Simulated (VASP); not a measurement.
# Mo4C in VASP: single point with PBEsol

Aim: the single point of Mo4C with PBEsol.

Everything below comes from runs of VASP 6.6.1. Logs are shortened: lines on timing, memory, paths and dates and some standing lists are left out, and cuts for length are marked.

## Step 1: The cell of the first run

The cell holds a slab with vacuum, 5 atoms: a = 3.129 Å, b = 3.129 Å, c = 20.043 Å, α = 90.00°, β = 90.00°, γ = 90.00°.

## Step 2: Single point, PBEsol

Input file INCAR:

```
SYSTEM = Mo4C
ALGO     = Normal         ! electronic algorithm
DIPOL    = 0.5 0.5 0.349
EDIFF    = 1E-6           ! SCF threshold, eV
ENCUT    = 520            ! plane-wave cutoff, eV
GGA      = PS             ! functional
IDIPOL   = 3            
ISIF     = 2              ! what is computed and relaxed
ISMEAR   = 0              ! smearing method
LASPH    = .TRUE.         ! aspherical terms in the spheres
LCHARG   = .TRUE.         ! write CHGCAR
LDIPOL   = .TRUE.       
LELF     = .TRUE.         ! ELF
LREAL    = .FALSE.        ! projectors in reciprocal space
LVACPOTAV= .TRUE.       
LVHAR    = .TRUE.       
LWAVE    = .FALSE.        ! write WAVECAR
NBANDS   = 38             ! bands
NELM     = 80             ! most SCF steps
PREC     = Accurate       ! precision mode
SIGMA    = 0.1            ! smearing width, eV
```

Input file KPOINTS:

```
k-points
0
G
  9 9 1
  0 0 0
```

Input file POSCAR:

```
Mo4C
1.0
    3.1294301618      0.0000000000      0.0000000000
    0.0000000000      3.1294301618      0.0000000000
    0.0000000000      0.0000000000     20.0433475010
Mo C
4 1
Direct
    0.5000000000      0.5000000000      0.1995674625
    0.0000000000      0.0000000000      0.2776340170
    0.5000000000      0.5000000000      0.3579998479
    0.0000000000      0.0000000000      0.4262435454
    0.0000000000      0.5000000000      0.4827832449
```

Potentials or basis: VASP PAW PBE potentials, release 64 (Mo_sv, C).

Command:

```console
cat potpaw_PBE.64/Mo_sv/POTCAR potpaw_PBE.64/C/POTCAR > POTCAR
mpirun -np 1 vasp_std > vasp.out
```

OUTCAR:

```text
SYSTEM = Mo4C
   EDIFF = 1E-6
   ENCUT = 520
   GGA = PS
   ISIF = 2
   ISMEAR = 0
   LASPH = .TRUE.
   LREAL = .FALSE.
   NELM = 80
   PREC = Accurate

 ion  position               nearest neighbor table
   1  0.500  0.500  0.200-   2 2.71   2 2.71   2 2.71   2 2.71   3 3.18
   2  0.000  0.000  0.278-   1 2.71   1 2.71   1 2.71   1 2.71   3 2.74   3 2.74   3 2.74   3 2.74
                             4 2.98
   3  0.500  0.500  0.358-   4 2.60   4 2.60   4 2.60   4 2.60   2 2.74   2 2.74   2 2.74   2 2.74
                             1 3.18
   4  0.000  0.000  0.426-   5 1.93   5 1.93   3 2.60   3 2.60   3 2.60   3 2.60   2 2.98
   5  0.000  0.500  0.483-   4 1.93   4 1.93

  LATTYP: Found a simple tetragonal cell.
 ALAT       =     3.1294301618
 C/A-ratio  =     6.4047914364

  Lattice vectors:

 A1 = (   3.1294301618,   0.0000000000,   0.0000000000)
 A2 = (   0.0000000000,   3.1294301618,   0.0000000000)
 A3 = (   0.0000000000,   0.0000000000,  20.0433475010)

Analysis of symmetry for initial positions (statically):
=====================================================================
 Subroutine PRICEL returns:
 Original cell was already a primitive cell.

 Routine SETGRP: Setting up the symmetry group for a
 simple tetragonal supercell.

 Subroutine GETGRP returns: Found  4 space group operations
 (whereof  4 operations were pure point group operations)
 out of a pool of 16 trial point group operations.

The static configuration has the point symmetry C_2v.

Analysis of symmetry for dynamics (positions and initial velocities):
=====================================================================
 Subroutine PRICEL returns:
 Original cell was already a primitive cell.

 Routine SETGRP: Setting up the symmetry group for a
 simple tetragonal supercell.

 Subroutine GETGRP returns: Found  4 space group operations
 (whereof  4 operations were pure point group operations)
 out of a pool of 16 trial point group operations.

The dynamic configuration has the point symmetry C_2v.

 Subroutine INISYM returns: Found  4 space group operations
 (whereof  4 operations are pure point group operations),
 and found     1 'primitive' translations

----------------------------------------------------------------------------------------

                                     Primitive cell

  volume of cell :     196.2912

  direct lattice vectors                    reciprocal lattice vectors
     3.129430162  0.000000000  0.000000000     0.319546994  0.000000000  0.000000000
     0.000000000  3.129430162  0.000000000     0.000000000  0.319546994  0.000000000
     0.000000000  0.000000000 20.043347501     0.000000000  0.000000000  0.049891866

  length of vectors
     3.129430162  3.129430162 20.043347501     0.319546994  0.319546994  0.049891866

  position of ions in fractional coordinates (direct lattice)
     0.500000000  0.500000000  0.199567462
     0.000000000  0.000000000  0.277634017
     0.500000000  0.500000000  0.357999848
     0.000000000  0.000000000  0.426243545
     0.000000000  0.500000000  0.482783245

  ion indices of the primitive-cell ions
   primitive index   ion index
                 1           1
                 2           2
                 3           3
                 4           4
                 5           5

----------------------------------------------------------------------------------------

 KPOINTS: k-points

Automatic generation of k-mesh.
 Grid dimensions read from file:
 generate k-points for:    9    9    1

 Generating k-lattice:

  Cartesian coordinates                     Fractional coordinates (reciprocal lattice)
     0.035505222  0.000000000  0.000000000     0.111111111  0.000000000  0.000000000
     0.000000000  0.035505222  0.000000000     0.000000000  0.111111111  0.000000000
     0.000000000  0.000000000  0.049891866     0.000000000  0.000000000  1.000000000

  Length of vectors
     0.035505222  0.035505222  0.049891866

  Shift w.r.t. Gamma in fractional coordinates (k-lattice)
     0.000000000  0.000000000  0.000000000

 Subroutine IBZKPT returns following result:
 ===========================================

 Found     25 irreducible k-points:

 Following reciprocal coordinates:
            Coordinates               Weight
  0.000000  0.000000  0.000000      1.000000
  0.111111  0.000000  0.000000      2.000000
  0.000000  0.111111  0.000000      2.000000
  0.222222  0.000000  0.000000      2.000000
  0.000000  0.222222  0.000000      2.000000
  0.333333  0.000000  0.000000      2.000000
[... 16 lines left out ...]
  0.444444  0.333333  0.000000      4.000000
 -0.333333  0.444444  0.000000      4.000000
   k-points           NKPTS =     25   k-points in BZ     NKDIM =     25   number of bands    NBANDS=     38
   number of dos      NEDOS =    301   number of ions     NIONS =      5
   total plane-waves  NPLWV =  86400
   dimension x,y,z NGX =    24 NGY =   24 NGZ =  150
   dimension x,y,z NGXF=    48 NGYF=   48 NGZF=  300
   ions per type =               4   1
   NGX,Y,Z   is equivalent  to a cutoff of  12.75, 12.75, 12.44 a.u.
   NGXF,Y,Z  is equivalent  to a cutoff of  25.50, 25.50, 24.88 a.u.
 SYSTEM =  Mo4C
   PREC   = accura    normal or accurate (medium, high low for compatibility)
   ISTART =      0    job   : 0-new  1-cont  2-samecut
   ICHARG =      2    charge: 1-file 2-atom 10-const
   ISPIN  =      1    spin polarized calculation?
   LNONCOLLINEAR =      F non collinear calculations
   LSORBIT =      F    spin-orbit coupling
   LASPH  =      T    aspherical Exc in radial PAW
   ENCUT  =  520.0 eV  38.22 Ry    6.18 a.u.   5.82  5.82 37.27*2*pi/ulx,y,z
   NELM   =     80;   NELMIN=  2; NELMDL= -5     # of ELM steps
   EDIFF  = 0.1E-05   stopping-criterion for ELM
   LREAL  =      F    real-space projection
   EDIFFG = 0.1E-04   stopping-criterion for IOM
   NSW    =      0    number of steps for IOM
   IBRION =     -1    ionic relax: 0-MD 1-quasi-New 2-CG
   NFREE  =      0    steps in history (QN), initial steepest desc. (CG)
   ISIF   =      2    stress and relaxation
   ISYM   =      2    0-nonsym 1-usesym 2-fastsym
   POTIM  = 0.5000    time-step for ionic-motion
   TEBEG  =    0.0;   TEEND  =   0.0 temperature during run
   PSTRESS=    0.0 pullay stress
   NELECT =      60.0000    total number of electrons
   NUPDOWN=      -1.0000    fix difference up-down
   EMIN   =  10.00;   EMAX   =-10.00  energy-range for DOS
   EFERMI =   0.00;   METHOD = LEGACY
   ISMEAR =     0;   SIGMA  =   0.10  broadening in eV -4-tet -1-fermi 0-gaus
   EFERMI_NEDOS =   21; number of points for ismear=-14 and -15
   IALGO  =     38    algorithm
   IMIX   =      4    mixing-type and parameters
     AMIX     =   0.40;   BMIX     =  1.00
     AMIX_MAG =   1.60;   BMIX_MAG =  1.00
  volume/ion in A,a.u.               =      39.26       264.93
  Fermi-wavevector in a.u.,A,eV,Ry     =   1.102787  2.083965 16.546579  1.216139
  Thomas-Fermi vector in A             =   2.239235
   LORBIT       =      0    0 simple, 1 ext, 2 COOP (PROOUT), +10 PAW based schemes
   GGA     = PS    functional components
   LHFCALC =     F    Hartree Fock is set to
   AEXX    =    0.0000 exact exchange contribution
   IVDW    =     0    specifies the selected vdW correction
   LEPSILON=     F    determine dielectric tensor
   LRPA    =     F    only Hartree local field effects (RPA)
 non-spin polarized calculation
 Gauss-broadening in eV      SIGMA  =   0.10
  energy-cutoff  :      520.00
  volume of cell :      196.29
 maximum number of plane-waves:      5322
   NGX = 11   NGY = 11   NGZ = 75

 dipolmoment           0.000000      0.000000     -0.193690 electrons x Angstroem

 number of electron      59.9999997 magnetization

 dipolmoment           0.000000      0.000000      0.128273 electrons x Angstroem

 Free energy of the ion-electron system (eV)
  ---------------------------------------------------
  ext. energy  EPLUGINS =         0.00000000
  ---------------------------------------------------
  free energy    TOTEN  =       -50.33205145 eV

  energy without entropy =      -50.30575183  energy(sigma->0) =      -50.31890164

 E-fermi :   0.8082     XC(G=0):  -5.7268

 val. band max:        0.7998356433   @ k =   0.3333   0.3333   0.0000
 cond. band min:       0.8445321409   @ k =   0.0000   0.0000   0.0000
 fundamental gap:      0.0446964976
 Fermi energy:         0.8081911476

 k-point     1 :       0.0000    0.0000    0.0000
  band No.  band energies     occupation
      1     -60.2700      2.00000
      2     -60.0416      2.00000
      3     -59.7892      2.00000
      4     -59.6113      2.00000
      5     -34.5697      2.00000
      6     -34.5680      2.00000
[... 30 lines left out ...]
     37       3.0435      0.00000
     38       3.2516      0.00000

 k-point     2 :       0.1111    0.0000    0.0000
  band No.  band energies     occupation
      1     -60.2561      2.00000
      2     -60.0361      2.00000
      3     -59.7929      2.00000
      4     -59.6170      2.00000
      5     -34.6131      2.00000
      6     -34.5772      2.00000
[... 30 lines left out ...]
     37       2.7988      0.00000
     38       3.7735      0.00000

 k-point     3 :       0.0000    0.1111    0.0000
  band No.  band energies     occupation
      1     -60.2561      2.00000
      2     -60.0361      2.00000
      3     -59.7929      2.00000
      4     -59.6165      2.00000
      5     -34.6640      2.00000
      6     -34.5831      2.00000
[... 30 lines left out ...]
     37       2.6900      0.00000
[... 781 lines left out ...]
 k-point    23 :       0.4444    0.3333    0.0000
  band No.  band energies     occupation
      1     -60.1014      2.00000
      2     -59.9926      2.00000
      3     -59.8166      2.00000
      4     -59.6441      2.00000
      5     -34.9670      2.00000
      6     -34.8393      2.00000
[... 30 lines left out ...]
     37       3.4594      0.00000
     38       3.9474      0.00000

 k-point    24 :      -0.3333    0.4444    0.0000
  band No.  band energies     occupation
      1     -60.1014      2.00000
      2     -59.9926      2.00000
      3     -59.8166      2.00000
      4     -59.6429      2.00000
      5     -34.9427      2.00000
      6     -34.8952      2.00000
[... 30 lines left out ...]
     37       3.3310      0.00000
     38       3.5651      0.00000

 [... further k-points ...]

------------------------ aborting loop because EDIFF is reached ----------------------------------------

  FORCE on cell =-STRESS in cart. coord.  units (eV):
  Direction    XX          YY          ZZ          XY          YZ          ZX
  --------------------------------------------------------------------------------------
  -------------------------------------------------------------------------------------
  Total       -1.2866820     -0.1393321     -0.5295766      0.0000000      0.0000000      0.0000000
  in kB      -10.5022181     -1.1372630     -4.3225356      0.0000000      0.0000000      0.0000000
  external PRESSURE =      -5.3206723 kB  Pullay stress =       0.0000000 kB

 VOLUME and BASIS-vectors are now :
 -----------------------------------------------------------------------------
  energy-cutoff  :      520.00
  volume of cell :      196.29
      direct lattice vectors                 reciprocal lattice vectors
     3.129430162  0.000000000  0.000000000     0.319546994  0.000000000  0.000000000
     0.000000000  3.129430162  0.000000000     0.000000000  0.319546994  0.000000000
     0.000000000  0.000000000 20.043347501     0.000000000  0.000000000  0.049891866

 POSITION                                       TOTAL-FORCE (eV/Angst)
 -----------------------------------------------------------------------------------
      1.56472      1.56472      4.00000         0.000000      0.000000      1.914425
      0.00000      0.00000      5.56472         0.000000      0.000000     -1.834968
      1.56472      1.56472      7.17552         0.000000      0.000000     -1.965255
      0.00000      0.00000      8.54335         0.000000      0.000000      1.854230
      0.00000      1.56472      9.67659         0.000000      0.000000      0.031568
 -----------------------------------------------------------------------------------
    total drift:                                0.000000      0.000000      0.000513

  FREE ENERGIE OF THE ION-ELECTRON SYSTEM (eV)
  ---------------------------------------------------
  free  energy   TOTEN  =       -50.3320514537 eV

  energy  without entropy=      -50.3057518272  energy(sigma->0) =      -50.31890164

 vacuum level on the upper side and lower side of the slab         7.222         4.851
```

Wall time 7 min (1 thread of Intel Xeon Platinum 8175M at 2.50GHz (Skylake/Cascade Lake), shared host); peak memory 0.35 GiB.

Results:

- Free energy: -50.3321 eV
- Largest force: 1.965 eV/Å
- Band gap on the k mesh: zero (bands 30 and 31 overlap by 1.52 eV)

Forces on the atoms (eV/Å):
```
Mo   0.000  0.000  1.914
Mo   0.000  0.000 -1.835
Mo   0.000  0.000 -1.965
Mo   0.000  0.000  1.854
C    0.000  0.000  0.032
```

Levels at points of the mesh, in eV from the Fermi level:
```csv
k point,band 26,band 27,band 28,band 29,band 30,band 31,band 32,band 33,band 34,band 35
"(0.00, 0.00, 0.00)",-1.23,-1.20,-1.13,-0.94,-0.13,-0.06,0.04,0.27,0.56,1.82
```

Caveat: the PAW data sets were made with another functional, which shifts forces and pressure a little.

The gap in the log of VASP goes by the Fermi energy; the results here count the filled bands.